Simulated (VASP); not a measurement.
# Ni in VASP: further runs, part 2 of 2

VASP 6.6.1.

## Step 3: Single point, r2SCAN, collinear spin, antiferromagnetic start

This run uses another cell than the first one: it holds 2 atoms, not 1.

Contents of POSCAR:

```
Ni
1.0
    2.4578022775      0.0000000000      0.0000000000
    0.0000000000      2.4578022775      0.0000000000
    0.0000000000      0.0000000000      3.4806723385
Ni
2
Direct
    0.0000000000      0.0000000000      0.0000000000
    0.5000000000      0.5000000000      0.5000000000
```

Contents of INCAR.step1:

```
PREC = Accurate
ENCUT = 520
ISMEAR = -1
SIGMA = 0.05
LREAL = F
LASPH = T
NELM = 150
ISPIN = 2
MAGMOM = 0.8 -0.8
LMAXMIX = 4
NBANDS = 21
GGA = PE
ALGO = Normal
EDIFF = 1E-4
LWAVE = T
LCHARG = F
```

Contents of INCAR.step2:

```
PREC = Accurate
ENCUT = 520
EDIFF = 1E-6
ISMEAR = -1
SIGMA = 0.05
LREAL = F
LASPH = T
NELM = 150
ALGO = Normal
ISIF = 2
LWAVE = F
LCHARG = F
ISPIN = 2
MAGMOM = 0.8 -0.8
LORBIT = 11
LMAXMIX = 4
METAGGA = R2SCAN
LMIXTAU = T
NBANDS = 21
ISTART = 1
```

Contents of KPOINTS:

```
Automatic mesh
0
Gamma
  13 13 9
```

Potentials or basis: VASP PAW PBE potentials, release 64 (Ni).

Command:

```
$ cat potpaw_PBE.64/Ni/POTCAR > POTCAR
$ cp INCAR.step1 INCAR
$ mpirun -np 1 vasp_std > vasp.out
$ cp INCAR.step2 INCAR
$ mpirun -np 1 vasp_std > vasp.out
```

Run time: 9.1 min. Hardware: 1 thread of Intel Xeon 8259CL, shared host; peak memory 0.2 GiB.

The run converged. Its results:

- Free energy: -23.6932 eV
- Pressure: -1.2 GPa
- Band gap on the k mesh: zero (filled and empty bands overlap)
- Net moment: 0.00 μB per cell
- Site moments: Ni +0.26, -0.26 μB
- Valence electrons inside the program's atomic spheres: Ni 9.41

Stress tensor (GPa, compression positive):
```
-1.37  0.00  0.00
 0.00 -1.37  0.00
 0.00  0.00 -0.98
```

Levels at points of the mesh, in eV from the Fermi level:
Spin up:
| k point | band 6 | band 7 | band 8 | band 9 | band 10 | band 11 | band 12 | band 13 | band 14 | band 15 |
| --- | --- | --- | --- | --- | --- | --- | --- | --- | --- | --- |
| (0.00, 0.00, 0.00) | -1.94 | -0.93 | -0.88 | -0.16 | 0.17 | 0.17 | 2.71 | 10.15 | 16.12 | 16.12 |
Spin down:
```csv
k point,band 7,band 8,band 9,band 10,band 11,band 12,band 13,band 14
"(0.00, 0.00, 0.00)",-0.93,-0.88,-0.16,0.17,0.17,2.71,10.15,16.12
```

Caveat: the PAW data sets were made with another functional, which shifts forces and pressure a little.

## Step 4: Single point, r2SCAN

Contents of POSCAR:

```
Ni
1.0
    0.0000000000      1.7330608636      1.7330608636
    1.7330608636      0.0000000000      1.7330608636
    1.7330608636      1.7330608636      0.0000000000
Ni
1
Direct
    0.0000000000      0.0000000000      0.0000000000
```

Contents of INCAR.step1:

```
SYSTEM = Ni
PREC = Accurate
ENCUT = 520
ISMEAR = -1
SIGMA = 0.1
LREAL = .False.
LASPH = .True.
NELM = 100
NBANDS = 11
GGA = PE
ALGO = Normal
EDIFF = 1E-4
LWAVE = .True.
LCHARG = .False.
```

Contents of INCAR.step2:

```
SYSTEM = Ni
PREC = Accurate
ENCUT = 520
EDIFF = 1E-7
ISMEAR = -1
SIGMA = 0.1
LREAL = .False.
LASPH = .True.
NELM = 100
ALGO = Normal
ISIF = 2
LWAVE = .False.
LCHARG = .True.
METAGGA = R2SCAN
LMIXTAU = .True.
LELF = .True.
LVHAR = .True.
NBANDS = 11
ISTART = 1
```

Contents of KPOINTS:

```
Automatic mesh
0
Gamma
  15 15 15
  0 0 0
```

Command:

```
$ cat potpaw_PBE.64/Ni/POTCAR > POTCAR
$ cp INCAR.step1 INCAR
$ mpirun -np 1 vasp_std > vasp.out
$ cp INCAR.step2 INCAR
$ mpirun -np 1 vasp_std > vasp.out
```

Run time: 32 s. Hardware: 1 thread of AMD EPYC 9R45 (Zen 5), shared host; peak memory 0.1 GiB.

The run converged. Its results:

```
Free energy            : -11.8746 eV
Pressure               : 0.6 GPa
Band gap on the k mesh : zero (bands 5 and 6 overlap by 1.11 eV)
```

Levels at points of the mesh, in eV from the Fermi level:
```tsv
k point	band 1	band 2	band 3	band 4	band 5	band 6	band 7	band 8	band 9	band 10
(0.00, 0.00, 0.00)	-9.50	-2.02	-2.02	-2.02	-0.90	-0.90	25.13	29.80	29.80	29.80
```

Caveat: the PAW data sets were made with another functional, which shifts forces and pressure a little; the run has no spin polarisation. Spin polarisation is off, so any magnetic state and its effect on volume and gap are missing.

## Step 5: Single point, r2SCAN, collinear spin, ferromagnetic start

This run uses another cell than the first one, of 10.50 Å³/atom.

Contents of POSCAR:

```
Ni
1.0
    0.0000000000      1.7380692794      1.7380692794
    1.7380692794      0.0000000000      1.7380692794
    1.7380692794      1.7380692794      0.0000000000
Ni
1
Direct
    0.0000000000      0.0000000000      0.0000000000
```

Contents of INCAR.step1:

```
SYSTEM = Ni
PREC = Accurate ; ENCUT = 520
ISMEAR = -1 ; SIGMA = 0.05
LREAL = .False. ; LASPH = .True.
NELM = 150 ; ISPIN = 2
MAGMOM = 0.8 ; LMAXMIX = 4
NBANDS = 15 ; GGA = PE
ALGO = Normal ; EDIFF = 1E-4
LWAVE = .True. ; LCHARG = .False.
```

Contents of INCAR.step2:

```
SYSTEM = Ni
PREC = Accurate ; ENCUT = 520
EDIFF = 1E-6 ; ISMEAR = -1
SIGMA = 0.05 ; LREAL = .False.
LASPH = .True. ; NELM = 150
ALGO = Normal ; ISIF = 2
LWAVE = .False. ; LCHARG = .False.
ISPIN = 2 ; MAGMOM = 0.8
LORBIT = 11 ; LMAXMIX = 4
METAGGA = R2SCAN ; LMIXTAU = .True.
NBANDS = 15 ; ISTART = 1
```

KPOINTS is that of step 4.

Command:

```
$ cat potpaw_PBE.64/Ni/POTCAR > POTCAR
$ cp INCAR.step1 INCAR
$ mpirun -np 1 vasp_std > vasp.out
$ cp INCAR.step2 INCAR
$ mpirun -np 1 vasp_std > vasp.out
```

It took 80 s on 1 thread of AMD EPYC 9R45 (Zen 5), shared host; peak memory 0.11 GiB.

It converged, with:

```
Free energy                                           : -11.9499 eV
Pressure                                              : 0.5 GPa
Net moment                                            : 0.69 μB per cell
Site moments                                          : Ni +0.71 μB
Valence electrons inside the program's atomic spheres : Ni 9.41
```

Levels at points of the mesh, in eV from the Fermi level:
Spin up:
```tsv
k point	band 1	band 2	band 3	band 4	band 5	band 6	band 7	band 8	band 9	band 10
(0.00, 0.00, 0.00)	-9.65	-3.00	-3.00	-3.00	-1.65	-1.65	24.86	29.30	29.30	29.30
```
Spin down:
```
           k point  band 3  band 4  band 5  band 6  band 7  band 8
(0.00, 0.00, 0.00)   -1.72   -1.72   -0.94   -0.94   24.61   29.40
```

Caveat: the PAW data sets were made with another functional, which shifts forces and pressure a little.

## Step 6: Relaxation of cell and atoms, r2SCAN

This run uses another cell than the first one, of 10.94 Å³/atom.

Contents of POSCAR:

```
Ni
1.0
    0.0000000000      1.7619400000      1.7619400000
    1.7619400000      0.0000000000      1.7619400000
    1.7619400000      1.7619400000      0.0000000000
Ni
1
Direct
    0.0000000000      0.0000000000      0.0000000000
```

Contents of INCAR.step1:

```
SYSTEM = Ni
  ALGO = Normal
  EDIFF = 1E-4
  ENCUT = 600
  GGA = PE
  ISMEAR = -1
  LASPH = .TRUE.
  LCHARG = .FALSE.
  LREAL = .FALSE.
  LWAVE = .TRUE.
  NELM = 80
  PREC = Accurate
  SIGMA = 0.1
```

Contents of INCAR.step2:

```
SYSTEM = Ni
  ALGO = Normal
  EDIFF = 1E-7
  EDIFFG = -0.01
  ENCUT = 600
  IBRION = 2
  ISIF = 3
  ISMEAR = -1
  ISTART = 1
  LASPH = .TRUE.
  LCHARG = .FALSE.
  LMIXTAU = .TRUE.
  LREAL = .FALSE.
  LWAVE = .FALSE.
  METAGGA = R2SCAN
  NELM = 80
  NSW = 80
  PREC = Accurate
  SIGMA = 0.1
```

Contents of KPOINTS:

```
k-points
0
G
  15 15 15
  0 0 0
```

Potentials or basis: VASP PAW PBE potentials, release 64 (Ni).

Command:

```
$ cat potpaw_PBE.64/Ni/POTCAR > POTCAR
$ cp INCAR.step1 INCAR
$ mpirun -np 1 vasp_std > vasp.out
$ cp INCAR.step2 INCAR
$ mpirun -np 1 vasp_std > vasp.out
```

Run time: 99 s. Hardware: 1 thread of AMD EPYC 9R45 (Zen 5), shared host; peak memory 0.11 GiB.

Results (log left out):

| Quantity | Value |
| --- | --- |
| Free energy | -11.8757 eV |
| Relaxed volume | 10.43 Å³/atom |
| Relaxed cell | a = 2.453 Å, b = 2.453 Å, c = 2.453 Å, α = 60.00°, β = 60.00°, γ = 60.00° |
| Space group after relaxing (to 0.1 Å) | Fm-3m (No. 225) |
| Energy gained by relaxing | 16.1 meV/atom |
| Ionic steps | 3 |
| Pressure after relaxing | -0.1 GPa |
| Band gap on the k mesh | zero (bands 5 and 6 overlap by 1.10 eV) |

The path:
```csv
step,energy change (eV),largest force (eV/Å),pressure (GPa),volume (Å³)
1,0.0000,0.0000,-9.60,10.94
2,0.0020,0.0000,12.33,9.93
3,-0.0161,0.0000,-0.07,10.43
```

Final structure:
```
Ni
1.0
     0.00000    1.73427    1.73427
     1.73427    0.00000    1.73427
     1.73427    1.73427    0.00000
Ni
1
Direct
  0.00000 0.00000 0.00000
```

Levels at points of the mesh, in eV from the Fermi level:
| k point | band 3 | band 4 | band 5 | band 6 | band 7 | band 8 |
| --- | --- | --- | --- | --- | --- | --- |
| (0.00, 0.00, 0.00) | -2.01 | -2.01 | -0.90 | -0.90 | 25.11 | 29.77 |

Caveat: the PAW data sets were made with another functional, which shifts forces and pressure a little; the run has no spin polarisation. Spin polarisation is off, so any magnetic state and its effect on volume and gap are missing.

## Step 7: The runs side by side

| task | spin | cell | k mesh | cutoff (eV) | smearing | gap on the mesh (eV) | pressure (GPa) | moment (μB) |
| --- | --- | --- | --- | --- | --- | --- | --- | --- |
| single point | off | a = 2.451 Å, angles 60.0°, 1 atom, atomic positions A | 15 × 15 × 15 | 520 | methfessel-paxton 0.3 eV | none | 0.1 | - |
| single point | collinear, antiferromagnetic start | a = 2.458, b = 2.458, c = 3.481 Å, 2 atoms, atomic positions B | 13 × 13 × 9 | 520 | fermi-dirac 0.05 eV | none | -1.2 | 0.00 |
| single point | off | a = 2.451 Å, angles 60.0°, 1 atom, atomic positions A | 15 × 15 × 15 | 520 | fermi-dirac 0.1 eV | none | 0.6 | - |
| single point | collinear, ferromagnetic start | a = 2.458 Å, angles 60.0°, 1 atom, atomic positions A | 15 × 15 × 15 | 520 | fermi-dirac 0.05 eV | none | 0.5 | 0.69 |
| relaxation of cell and atoms | off | relaxed from a = 2.492 Å, angles 60.0°, 1 atom, atomic positions A | 15 × 15 × 15 | 600 | fermi-dirac 0.1 eV | none | -0.1 | - |

Alike in all rows: level r2SCAN; potentials or basis VASP PAW PBE potentials, release 64 (Ni).

Caveats: the PAW data sets were made with another functional, which shifts forces and pressure a little; so wide a smearing shifts energies and pressures (at least some runs).

Total energies depend on the potentials used, so only differences within one code and one set of settings carry meaning.
